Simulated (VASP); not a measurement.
# Cd (P6/mmm) in VASP: notebook, part 2 of 2

VASP 6.6.1.

## 4. Relaxation of cell and atoms, PBE, target pressure 6.1 GPa, at which the enthalpy is minimised

File INCAR:

```
ALGO = Normal
EDIFF = 1E-6
EDIFFG = -0.005
ENCUT = 600
GGA = PE
IBRION = 2
ISIF = 3
ISMEAR = -1
LASPH = T
LCHARG = F
LREAL = F
LWAVE = F
NELM = 80
NSW = 32
PREC = Accurate
PSTRESS = 61.0
SIGMA = 0.05
```

File KPOINTS:

```
k-points
0
Gamma
  15 15 14
```

File POSCAR:

```
Cd
1.0
    2.9446152171      0.0000000000      0.0000000000
   -1.4723076086      2.5501115824      0.0000000000
    0.0000000000      0.0000000000      2.9648595553
Cd
1
Direct
    0.0000000000      0.0000000000      0.0000000000
```

Potentials or basis: VASP PAW PBE potentials, release 64 (Cd).

Launch:

```
cat potpaw_PBE.64/Cd/POTCAR > POTCAR
mpirun -np 1 vasp_std > vasp.out
```

OUTCAR:

```text
EDIFF = 1E-6
   EDIFFG = -0.005
   ENCUT = 600
   GGA = PE
   IBRION = 2
   ISIF = 3
   ISMEAR = -1
   LASPH = T
   LREAL = F
   NELM = 80
   NSW = 32
   PREC = Accurate
   PSTRESS = 61.0

 ion  position               nearest neighbor table
   1  0.000  0.000  0.000-

  LATTYP: Found a hexagonal cell.
 ALAT       =     2.9446152171
 C/A-ratio  =     1.0068750369

  Lattice vectors:

 A1 = (   2.9446152171,   0.0000000000,   0.0000000000)
 A2 = (  -1.4723076086,   2.5501115824,   0.0000000000)
 A3 = (   0.0000000000,   0.0000000000,   2.9648595553)

Analysis of symmetry for initial positions (statically):
=====================================================================
 Subroutine PRICEL returns:
 Original cell was already a primitive cell.

 Routine SETGRP: Setting up the symmetry group for a
 hexagonal supercell.

 Subroutine GETGRP returns: Found 24 space group operations
 (whereof 24 operations were pure point group operations)
 out of a pool of 24 trial point group operations.

The static configuration has the point symmetry D_6h.

Analysis of symmetry for dynamics (positions and initial velocities):
=====================================================================
 Subroutine PRICEL returns:
 Original cell was already a primitive cell.

 Routine SETGRP: Setting up the symmetry group for a
 hexagonal supercell.

 Subroutine GETGRP returns: Found 24 space group operations
 (whereof 24 operations were pure point group operations)
 out of a pool of 24 trial point group operations.

The dynamic configuration has the point symmetry D_6h.

 Subroutine INISYM returns: Found 24 space group operations
 (whereof 24 operations are pure point group operations),
 and found     1 'primitive' translations

----------------------------------------------------------------------------------------

                                     Primitive cell

  volume of cell :      22.2634

  direct lattice vectors                    reciprocal lattice vectors
     2.944615217  0.000000000  0.000000000     0.339602945  0.196069852  0.000000000
    -1.472307609  2.550111582  0.000000000     0.000000000  0.392139704  0.000000000
     0.000000000  0.000000000  2.964859555     0.000000000  0.000000000  0.337284104

  length of vectors
     2.944615217  2.944615217  2.964859555     0.392139704  0.392139704  0.337284104

  position of ions in fractional coordinates (direct lattice)
     0.000000000  0.000000000  0.000000000

  ion indices of the primitive-cell ions
   primitive index   ion index
                 1           1

----------------------------------------------------------------------------------------

 KPOINTS: k-points

Automatic generation of k-mesh.
 Grid dimensions read from file:
 generate k-points for:   15   15   14

 Generating k-lattice:

[... 43 lines left out ...]
   k-points           NKPTS =    216   k-points in BZ     NKDIM =    216   number of bands    NBANDS=     10
   number of dos      NEDOS =    301   number of ions     NIONS =      1
   total plane-waves  NPLWV =  13824
   dimension x,y,z NGX =    24 NGY =   24 NGZ =   24
   dimension x,y,z NGXF=    48 NGYF=   48 NGZF=   48
   ions per type =               1
   NGX,Y,Z   is equivalent  to a cutoff of  13.55, 13.55, 13.46 a.u.
   NGXF,Y,Z  is equivalent  to a cutoff of  27.10, 27.10, 26.91 a.u.
 SYSTEM =  unknown system
   PREC   = accura    normal or accurate (medium, high low for compatibility)
   ISTART =      0    job   : 0-new  1-cont  2-samecut
   ICHARG =      2    charge: 1-file 2-atom 10-const
   ISPIN  =      1    spin polarized calculation?
   LNONCOLLINEAR =      F non collinear calculations
   LSORBIT =      F    spin-orbit coupling
   LASPH  =      T    aspherical Exc in radial PAW
   ENCUT  =  600.0 eV  44.10 Ry    6.64 a.u.   5.88  5.88  5.92*2*pi/ulx,y,z
   NELM   =     80;   NELMIN=  2; NELMDL= -5     # of ELM steps
   EDIFF  = 0.1E-05   stopping-criterion for ELM
   LREAL  =      F    real-space projection
   EDIFFG = -.5E-02   stopping-criterion for IOM
   NSW    =     32    number of steps for IOM
   IBRION =      2    ionic relax: 0-MD 1-quasi-New 2-CG
   NFREE  =      1    steps in history (QN), initial steepest desc. (CG)
   ISIF   =      3    stress and relaxation
   ISYM   =      2    0-nonsym 1-usesym 2-fastsym
   POTIM  = 0.5000    time-step for ionic-motion
   TEBEG  =    0.0;   TEEND  =   0.0 temperature during run
   PSTRESS=   61.0 pullay stress
   NELECT =      12.0000    total number of electrons
   NUPDOWN=      -1.0000    fix difference up-down
   EMIN   =  10.00;   EMAX   =-10.00  energy-range for DOS
   EFERMI =   0.00;   METHOD = LEGACY
   ISMEAR =    -1;   SIGMA  =   0.05  broadening in eV -4-tet -1-fermi 0-gaus
   EFERMI_NEDOS =   21; number of points for ismear=-14 and -15
   IALGO  =     38    algorithm
   IMIX   =      4    mixing-type and parameters
     AMIX     =   0.40;   BMIX     =  1.00
     AMIX_MAG =   1.60;   BMIX_MAG =  1.00
  volume/ion in A,a.u.               =      22.26       150.24
  Fermi-wavevector in a.u.,A,eV,Ry     =   1.332308  2.517697 24.150947  1.775045
  Thomas-Fermi vector in A             =   2.461253
   LORBIT       =      0    0 simple, 1 ext, 2 COOP (PROOUT), +10 PAW based schemes
   GGA     = PE    functional components
   LHFCALC =     F    Hartree Fock is set to
   AEXX    =    0.0000 exact exchange contribution
   IVDW    =     0    specifies the selected vdW correction
   LEPSILON=     F    determine dielectric tensor
   LRPA    =     F    only Hartree local field effects (RPA)
 conjugate gradient relaxation of ions
 non-spin polarized calculation
  energy-cutoff  :      600.00
  volume of cell :       22.26
 maximum number of plane-waves:       761
 NGX is ok and might be reduce to    24

--------------------------------------- Ionic step        1  -------------------------------------------

 number of electron      12.0000005 magnetization

 Free energy of the ion-electron system (eV)
  ---------------------------------------------------
  ext. energy  EPLUGINS =         0.00000000
  ---------------------------------------------------
  free energy    TOTEN  =        -0.62477730 eV

  energy without entropy =       -0.62199310  energy(sigma->0) =       -0.62338520

------------------------ aborting loop because EDIFF is reached ----------------------------------------

  FORCE on cell =-STRESS in cart. coord.  units (eV):
  Direction    XX          YY          ZZ          XY          YZ          ZX
  --------------------------------------------------------------------------------------
  -------------------------------------------------------------------------------------
  Total        0.8883473      0.8883473      0.8727647     -0.0000000      0.0000000     -0.0000000
  in kB       63.9295269     63.9295269     62.8081326     -0.0000000      0.0000000     -0.0000000
  external PRESSURE =       2.5557288 kB  Pullay stress =      61.0000000 kB
[... 135 lines left out ...]
--------------------------------------- Ionic step        5  -------------------------------------------

 number of electron      12.0000005 magnetization

 Free energy of the ion-electron system (eV)
  ---------------------------------------------------
  ext. energy  EPLUGINS =         0.00000000
  ---------------------------------------------------
  free energy    TOTEN  =        -0.62794284 eV

  energy without entropy =       -0.62512940  energy(sigma->0) =       -0.62653612

 E-fermi :   2.6335     XC(G=0): -10.8043

 val. band max:        2.6081371101   @ k =   0.2667   0.2000   0.5000
 cond. band min:       2.6503027551   @ k =   0.4000   0.2000   0.2143
 fundamental gap:      0.0421656450
 Fermi energy:         2.6335333418

 k-point     1 :       0.0000    0.0000    0.0000
  band No.  band energies     occupation
      1      -7.3504      2.00000
      2      -6.5442      2.00000
      3      -6.5442      2.00000
      4      -5.9611      2.00000
      5      -5.6706      2.00000
      6      -5.6706      2.00000
      7      11.5254      0.00000
      8      15.7840      0.00000
      9      17.3016      0.00000
     10      17.7431      0.00000
[... 287 lines left out ...]
 k-point    24 :       0.4000    0.2000    0.0000
  band No.  band energies     occupation
      1      -6.9399      2.00000
      2      -6.6591      2.00000
      3      -6.2026      2.00000
      4      -5.9381      2.00000
      5      -5.9090      2.00000
      6       1.6938      2.00000
      7       2.0290      1.99999
      8       6.9869      0.00000
      9      18.2677      0.00000
     10      18.5462      0.00000

 [... further k-points ...]

------------------------ aborting loop because EDIFF is reached ----------------------------------------

  FORCE on cell =-STRESS in cart. coord.  units (eV):
  Direction    XX          YY          ZZ          XY          YZ          ZX
  --------------------------------------------------------------------------------------
  -------------------------------------------------------------------------------------
  Total        0.8542499      0.8542499      0.8458224     -0.0000000      0.0000000      0.0000000
  in kB       61.2521320     61.2521320     60.6478612     -0.0000000      0.0000000      0.0000000
  external PRESSURE =       0.0507084 kB  Pullay stress =      61.0000000 kB
[... 20 lines left out ...]
  energy  without entropy=       -0.6251294030  energy(sigma->0) =       -0.62653612

  enthalpy is  TOTEN    =         0.2227906718 eV   P V=        0.8507335109

 reached required accuracy - stopping structural energy minimisation
```

OSZICAR:

```text
N       E                     dE             d eps       ncg     rms          rms(c)
DAV:   1     0.734091028271E+02    0.73409E+02   -0.77076E+03  4496   0.133E+03
DAV:   2     0.455190086004E+00   -0.72954E+02   -0.70292E+02  4384   0.274E+02
DAV:   3    -0.676878203569E+00   -0.11321E+01   -0.11316E+01  5142   0.416E+01
[... 25 lines left out ...]
DAV:   3    -0.627824293157E+00    0.29211E-06   -0.10519E-06  2214   0.134E-02
   4 F= 0.22279165E+00 E0= 0.22419796E+00  d E =-.704086E-04
       N       E                     dE             d eps       ncg     rms          rms(c)
DAV:   1    -0.627945551681E+00   -0.12097E-03   -0.60727E-05  4772   0.114E-01    0.123E-02
DAV:   2    -0.627943121133E+00    0.24305E-05   -0.82584E-06  3998   0.432E-02    0.393E-03
DAV:   3    -0.627942839118E+00    0.28201E-06   -0.42887E-07  2206   0.863E-03
   5 F= 0.22279067E+00 E0= 0.22419739E+00  d E =-.713884E-04
```

CONTCAR:

```text
Cd
   1.00000000000000
     2.9487172974016280   -0.0000000000017552   -0.0000000000000000
    -1.4743586487524039    2.5536640881517680    0.0000000000000000
    -0.0000000000000000    0.0000000000000000    2.9674088058777737
  Cd
     1
Direct
     0.0000000000000000    0.0000000000000000    0.0000000000000000

  0.00000000E+00  0.00000000E+00  0.00000000E+00
```

It took 26 s on 1 thread of Intel Xeon 6975P-C (Granite Rapids), shared host; peak memory 0.19 GiB.

What came out:

- Free energy: -0.6279 eV
- Relaxed volume: 22.34 Å³/atom
- Relaxed cell: a = 2.949 Å, b = 2.949 Å, c = 2.967 Å, α = 90.00°, β = 90.00°, γ = 120.00°
- Space group after relaxing (to 0.1 Å): P6/mmm (No. 191)
- Energy change on relaxing (the run minimises the enthalpy): -3.2 meV/atom
- Ionic steps: 5
- Pressure after relaxing: 6.1 GPa
- Band gap on the k mesh: zero (bands 6 and 7 overlap by 6.59 eV)

The path:
| step | energy change (eV) | largest force (eV/Å) | pressure (GPa) | volume (Å³) |
| --- | --- | --- | --- | --- |
| 1 | 0.0000 | 0.0000 | 6.36 | 22.26 |
| 2 | -0.0044 | 0.0000 | 6.00 | 22.38 |
| 3 | -0.0032 | 0.0000 | 6.08 | 22.35 |
| 4 | -0.0030 | 0.0000 | 6.13 | 22.34 |
| 5 | -0.0032 | 0.0000 | 6.11 | 22.34 |

Final structure:
```xyz
1
Lattice="2.9487 0.0000 0.0000 -1.4744 2.5537 0.0000 0.0000 0.0000 2.9674" Properties=species:S:1:pos:R:3 pbc="T T T"
Cd    0.0000    0.0000    0.0000
```

Caveat: the cell is relaxed towards a set pressure, so the run minimises the enthalpy, not the energy.

## 5. Overview

```csv
task,cell,k mesh,cutoff (eV),gap on the mesh (eV),pressure (GPa)
single point,"a = 4.953, b = 4.953, c = 2.968 Å, angles 90.0, 90.0, 120.0°, 3 atoms, atomic positions A",8 × 8 × 10,520,none,6.5
relaxation of cell and atoms,"relaxed to 6.1 GPa from a = 2.963, b = 2.963, c = 2.785 Å, angles 90.0, 90.0, 120.0°, 1 atom, atomic positions B",15 × 15 × 14,600,none,6.1
relaxation of cell and atoms,"relaxed to 6.1 GPa from a = 2.945, b = 2.945, c = 2.965 Å, angles 90.0, 90.0, 120.0°, 1 atom, atomic positions B",15 × 15 × 14,600,none,6.1
```

Alike in all rows: level PBE; potentials or basis VASP PAW PBE potentials, release 64 (Cd); no spin polarisation; smearing fermi-dirac 0.05 eV.

Caveats: the cell is relaxed towards a set pressure, so the run minimises the enthalpy, not the energy (at least some runs); the cell stands under pressure (at least some runs).

Absolute energies hang on the potentials; compare differences alone.

The gap in the log of VASP goes by the Fermi energy; the results here count the filled bands.